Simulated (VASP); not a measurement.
# HfS2 (P-3m1) in VASP: vibrations by perturbation theory with LDA

Aim: the vibrations by perturbation theory of HfS2 with LDA.

Program: VASP 6.6.1. These are calculated values, not measurements. Logs are shortened: lines on timing, memory, paths and dates and some standing lists are left out, and cuts for length are marked.

## 1. The cell of the first run

The structure is trigonal, space group P-3m1 (No. 164). Conventional cell: a = 3.072 Å, b = 3.072 Å, c = 4.987 Å, α = 90.00°, β = 90.00°, γ = 120.00°. Hf (site symmetry -3m) has 6 S at 2.37 Å and 6 Hf at 3.07 Å within 3.1 Å. S (site symmetry 3m) has 3 Hf at 2.37 Å and 9 S at 2.55 to 3.07 Å within 3.1 Å.

## 2. Vibrations by perturbation theory, LDA

The input, INCAR:

```
SYSTEM = HfS2
  PREC = Accurate
  ENCUT = 500
  EDIFF = 1E-8
  ISMEAR = -1
  SIGMA = 0.15
  LREAL = .False.
  LASPH = .True.
  NELM = 120
  ALGO = Normal
  ISIF = 2
  LWAVE = .False.
  LCHARG = .False.
  IBRION = 8
  NSW = 1
  GGA_COMPAT = .False.
```

The input, KPOINTS:

```
regular mesh
0
Gamma
  18 18 8
  0 0 0
```

The input, POSCAR:

```
HfS2
1.0
    3.0718225311      0.0000000000      0.0000000000
   -1.5359112656      2.6602763479      0.0000000000
    0.0000000000      0.0000000000      4.9866116262
Hf S
1 2
Direct
    0.0000000000      0.0000000000      0.0000000000
    0.6666666667      0.3333333333      0.6842090035
    0.3333333333      0.6666666667      0.3157909965
```

Potentials or basis: VASP PAW LDA potentials, release 64 (Hf_pv, S).

Command:

```
> cat potpaw_LDA.64/Hf_pv/POTCAR potpaw_LDA.64/S/POTCAR > POTCAR
> mpirun -np 1 vasp_std > vasp.out
```

OUTCAR:

```text
SYSTEM = HfS2
   PREC = Accurate
   ENCUT = 500
   EDIFF = 1E-8
   ISMEAR = -1
   LREAL = .False.
   LASPH = .True.
   NELM = 120
   ISIF = 2
   IBRION = 8
   NSW = 1

 ion  position               nearest neighbor table
   1  0.000  0.000  0.000-   2 2.37   3 2.37   2 2.37   3 2.37   2 2.37   3 2.37
   2  0.667  0.333  0.684-   1 2.37   1 2.37   1 2.37   3 2.55   3 2.55   3 2.55
   3  0.333  0.667  0.316-   1 2.37   1 2.37   1 2.37   2 2.55   2 2.55   2 2.55

  LATTYP: Found a hexagonal cell.
 ALAT       =     3.0718225311
 C/A-ratio  =     1.6233397521

  Lattice vectors:

 A1 = (   3.0718225311,   0.0000000000,   0.0000000000)
 A2 = (  -1.5359112656,   2.6602763479,   0.0000000000)
 A3 = (   0.0000000000,   0.0000000000,   4.9866116262)

Analysis of symmetry for initial positions (statically):
=====================================================================
 Subroutine PRICEL returns:
 Original cell was already a primitive cell.

 Routine SETGRP: Setting up the symmetry group for a
 hexagonal supercell.

 Subroutine GETGRP returns: Found 12 space group operations
 (whereof 12 operations were pure point group operations)
 out of a pool of 24 trial point group operations.

The static configuration has the point symmetry D_3d.

Analysis of symmetry for dynamics (positions and initial velocities):
=====================================================================
 Subroutine PRICEL returns:
 Original cell was already a primitive cell.

 Routine SETGRP: Setting up the symmetry group for a
 hexagonal supercell.

 Subroutine GETGRP returns: Found 12 space group operations
 (whereof 12 operations were pure point group operations)
 out of a pool of 24 trial point group operations.

The dynamic configuration has the point symmetry D_3d.

 Subroutine INISYM returns: Found 12 space group operations
 (whereof 12 operations are pure point group operations),
 and found     1 'primitive' translations

----------------------------------------------------------------------------------------

                                     Primitive cell

  volume of cell :      40.7501

  direct lattice vectors                    reciprocal lattice vectors
     3.071822531  0.000000000  0.000000000     0.325539640  0.187950399  0.000000000
    -1.535911266  2.660276348  0.000000000     0.000000000  0.375900797  0.000000000
     0.000000000  0.000000000  4.986611626     0.000000000  0.000000000  0.200536973

  length of vectors
     3.071822531  3.071822531  4.986611626     0.375900797  0.375900797  0.200536973

  position of ions in fractional coordinates (direct lattice)
     0.000000000  0.000000000  0.000000000
     0.666666667  0.333333333  0.684209004
     0.333333333  0.666666667  0.315790996

  ion indices of the primitive-cell ions
   primitive index   ion index
                 1           1
                 2           2
                 3           3

----------------------------------------------------------------------------------------

 KPOINTS: regular mesh

Automatic generation of k-mesh.
 Grid dimensions read from file:
 generate k-points for:   18   18    8

 Generating k-lattice:

  Cartesian coordinates                     Fractional coordinates (reciprocal lattice)
     0.018085536  0.010441689  0.000000000     0.055555556  0.000000000  0.000000000
     0.000000000  0.020883378  0.000000000     0.000000000  0.055555556  0.000000000
     0.000000000  0.000000000  0.025067122     0.000000000  0.000000000  0.125000000

  Length of vectors
     0.020883378  0.020883378  0.025067122

  Shift w.r.t. Gamma in fractional coordinates (k-lattice)
     0.000000000  0.000000000  0.000000000

 Subroutine IBZKPT returns following result:
 ===========================================

 Found    266 irreducible k-points:

 Following reciprocal coordinates:
            Coordinates               Weight
  0.000000  0.000000  0.000000      1.000000
  0.055556  0.000000  0.000000      6.000000
  0.111111  0.000000  0.000000      6.000000
  0.166667  0.000000  0.000000      6.000000
  0.222222 -0.000000  0.000000      6.000000
  0.277778  0.000000  0.000000      6.000000
[... 16 lines left out ...]
  0.333333  0.111111  0.000000     12.000000
  0.388889  0.111111  0.000000     12.000000
 [... further k-points ...]
   k-points           NKPTS =    266   k-points in BZ     NKDIM =    266   number of bands    NBANDS=     15
[... 36 lines left out ...]
     AMIX     =   0.40;   BMIX     =  1.00
     AMIX_MAG =   1.60;   BMIX_MAG =  1.00
  volume/ion in A,a.u.               =      13.58        91.67
  Fermi-wavevector in a.u.,A,eV,Ry     =   1.333029  2.519059 24.177093  1.776966
  Thomas-Fermi vector in A             =   2.461919
   LORBIT       =      0    0 simple, 1 ext, 2 COOP (PROOUT), +10 PAW based schemes
   GGA     = CA    functional components
   LHFCALC =     F    Hartree Fock is set to
   AEXX    =    0.0000 exact exchange contribution
   IVDW    =     0    specifies the selected vdW correction
   LEPSILON=     F    determine dielectric tensor
   LRPA    =     F    only Hartree local field effects (RPA)
 non-spin polarized calculation
  energy-cutoff  :      500.00
  volume of cell :       40.75
 maximum number of plane-waves:      1056
 NGX is ok and might be reduce to    24

--------------------------------------- Ionic step        1  -------------------------------------------

 number of electron      22.0000001 magnetization

 Free energy of the ion-electron system (eV)
  ---------------------------------------------------
  ext. energy  EPLUGINS =         0.00000000
  ---------------------------------------------------
  free energy    TOTEN  =       -22.53490752 eV

  energy without entropy =      -22.47420278  energy(sigma->0) =      -22.50455515

 E-fermi :   9.2219     XC(G=0): -12.5745

 val. band max:        9.2148837532   @ k =   0.1111   0.1111   0.0000
 cond. band min:       9.2225957914   @ k =   0.0556   0.0000   0.1250
 fundamental gap:      0.0077120381
 Fermi energy:         9.2219265406

 k-point     1 :       0.0000    0.0000    0.0000
  band No.  band energies     occupation
      1     -20.6505      2.00000
      2     -19.9814      2.00000
      3     -19.9814      2.00000
      4      -7.6435      2.00000
      5      -2.5937      2.00000
      6       1.0089      2.00000
      7       6.4142      2.00000
      8       6.4142      2.00000
      9       9.8781      0.02488
     10       9.9641      0.01410
     11       9.9641      0.01410
     12      10.7445      0.00008
     13      11.6151      0.00000
     14      11.6151      0.00000
[... 401 lines left out ...]
      2     -20.3826      2.00000
      3     -20.2948      2.00000
      4      -4.3489      2.00000
      5      -3.5145      2.00000
      6       1.3636      2.00000
      7       3.5956      2.00000
      8       5.1195      2.00000
      9       5.5268      2.00000
     10       6.7814      2.00000
     11       7.0986      2.00000
     12      10.1713      0.00356
     13      14.2674      0.00000
     14      15.2934      0.00000
     15      16.7810      0.00000

 [... further k-points ...]

------------------------ aborting loop because EDIFF is reached ----------------------------------------

  FORCE on cell =-STRESS in cart. coord.  units (eV):
  Direction    XX          YY          ZZ          XY          YZ          ZX
  --------------------------------------------------------------------------------------
  -------------------------------------------------------------------------------------
  Total       12.9784991     12.9784991     13.0070854     -0.0000000      0.0000000     -0.0000000
  in kB      510.2777512    510.2777512    511.4016845     -0.0000000      0.0000000     -0.0000000
  external PRESSURE =     510.6523956 kB  Pullay stress =       0.0000000 kB

 VOLUME and BASIS-vectors are now :
 -----------------------------------------------------------------------------
  energy-cutoff  :      500.00
  volume of cell :       40.75
      direct lattice vectors                 reciprocal lattice vectors
     3.071822531  0.000000000  0.000000000     0.325539640  0.187950399  0.000000000
    -1.535911266  2.660276348  0.000000000     0.000000000  0.375900797  0.000000000
     0.000000000  0.000000000  4.986611626     0.000000000  0.000000000  0.200536973

 POSITION                                       TOTAL-FORCE (eV/Angst)
 -----------------------------------------------------------------------------------
      0.00000      0.00000      0.00000        -0.000000      0.000000     -0.000000
      1.53591      0.88676      3.41188         0.000000      0.000000     -0.024019
     -0.00000      1.77352      1.57473        -0.000000     -0.000000      0.024019
 -----------------------------------------------------------------------------------
    total drift:                                0.000000      0.000000     -0.000000

  FREE ENERGIE OF THE ION-ELECTRON SYSTEM (eV)
  ---------------------------------------------------
  free  energy   TOTEN  =       -22.5349075159 eV

  energy  without entropy=      -22.4742027835  energy(sigma->0) =      -22.50455515

[... ionic steps 2 to 3 ...]

--------------------------------------- Ionic step        4  -------------------------------------------

------------------------ aborting loop because EDIFF is reached ----------------------------------------
[... 11 lines left out ...]
[... ionic steps 8 to 8 ...]

--------------------------------------- Ionic step        9  -------------------------------------------

 Free energy of the ion-electron system (eV)
  ---------------------------------------------------
  ---------------------------------------------------
  free energy    TOTEN  =        -0.12904156 eV

  energy without entropy =       -0.12906962

------------------------ aborting loop because EDIFF is reached ----------------------------------------

 INTERNAL STRAIN TENSOR  FOR ION    2  DIRECTION 3   (eV/Angst):
 -----------------------------------------------------------------------------
    17.03897 -0.00000 -0.00000
    -0.00000 17.03897  0.00000
     0.00000  0.00000 14.16903

 INTERNAL STRAIN TENSOR FOR ION    3 for displacements in x,y,z  (eV/Angst):
          X           Y           Z          XY          YZ          ZX
  --------------------------------------------------------------------------------
  x    -0.00000     0.00000    -0.00000     5.76026     0.00000   -12.44094
  y     5.76026    -5.76026     0.00000     0.00000   -13.44121     0.00000
  z   -17.03897   -17.03897   -14.16903     0.00000     0.00000    -0.00000

 SECOND DERIVATIVES (NOT SYMMETRIZED)
 ------------------------------------
               1X          1Y          1Z          2X          2Y          2Z          3X          3Y          3Z
  1X   -10.571511    0.000000    0.000000    5.285755   -0.000000    0.000000    5.285755   -0.000000    0.000000
  1Y     0.000000  -10.571511    0.000000   -0.000000    5.285755    0.000000   -0.000000    5.285755    0.000000
  1Z     0.000000    0.000000  -32.796480   -0.000000    0.000000   16.398240   -0.000000    0.000000   16.398240
  2X     5.279344   -0.000000    0.000000   -7.490637    0.000000   -0.000000    2.211293   -0.000000    0.000000
  2Y    -0.000000    5.279344    0.000000    0.000000   -7.490637    0.000000   -0.000000    2.211293    0.000000
  2Z     0.000000    0.000000   16.395016    0.000000    0.000000  -22.067874    0.000000    0.000000    5.672858
  3X     5.279344   -0.000000    0.000000    2.211293   -0.000000    0.000000   -7.490637    0.000000   -0.000000
  3Y    -0.000000    5.279344    0.000000   -0.000000    2.211293    0.000000    0.000000   -7.490637    0.000000
  3Z     0.000000    0.000000   16.395016    0.000000    0.000000    5.672858    0.000000    0.000000  -22.067874

 Eigenvectors and eigenvalues of the dynamical matrix
 ----------------------------------------------------

   1 f  =   14.540766 THz    91.362329 2PiTHz  485.027755 cm-1    60.135750 meV
             X         Y         Z           dx          dy          dz
      0.000000  0.000000  0.000000    -0.000000    0.000000    0.000000
      1.535911  0.886759  3.411885    -0.000000    0.000000   -0.707107
     -0.000000  1.773518  1.574727     0.000000   -0.000000    0.707107
[... 43 lines left out ...]
   9 f/i=    0.001980 THz     0.012441 2PiTHz    0.066046 cm-1     0.008189 meV
             X         Y         Z           dx          dy          dz
      0.000000  0.000000  0.000000    -0.828026    0.223175    0.000000
      1.535911  0.886759  3.411885    -0.351175    0.094651    0.000000
     -0.000000  1.773518  1.574727    -0.351175    0.094651    0.000000

--------------------------------------------------------------------------------------------------------

 ELASTIC MODULI CONTR FROM IONIC RELAXATION (kBar)
 Direction    XX          YY          ZZ          XY          YZ          ZX
 --------------------------------------------------------------------------------
 XX       -1091.8932   -554.0344   -684.3490      0.0000    627.5300     -0.0000
 YY        -554.0344  -1091.8932   -684.3490      0.0000   -627.5300      0.0000
 ZZ        -684.3490   -684.3490   -569.0815      0.0000     -0.0000      0.0000
 XY           0.0000      0.0000      0.0000   -268.9294      0.0000    580.8307
 YZ         627.5300   -627.5300     -0.0000      0.0000  -1464.3021      0.0000
 ZX          -0.0000      0.0000      0.0000    580.8307      0.0000  -1254.4713
 --------------------------------------------------------------------------------
```

Run time: 16 min. Hardware: 1 thread of Intel Xeon Platinum 8488C (Sapphire Rapids), shared host; peak memory 1.5 GiB.

Results:

```yaml
Highest_phonon_frequency_at_Γ_LO-TO_splitting_left_out: 485 cm⁻¹
```

Phonon frequencies in cm⁻¹ (negative: imaginary):
```
              q point                    frequencies
(0.000, 0.000, 0.000)  0 0 0 247 247 287 287 435 485
```

Caveat: the cell stands under pressure or tension, which shifts response properties; spin-orbit coupling is left out, which moves the levels of the heavy elements.
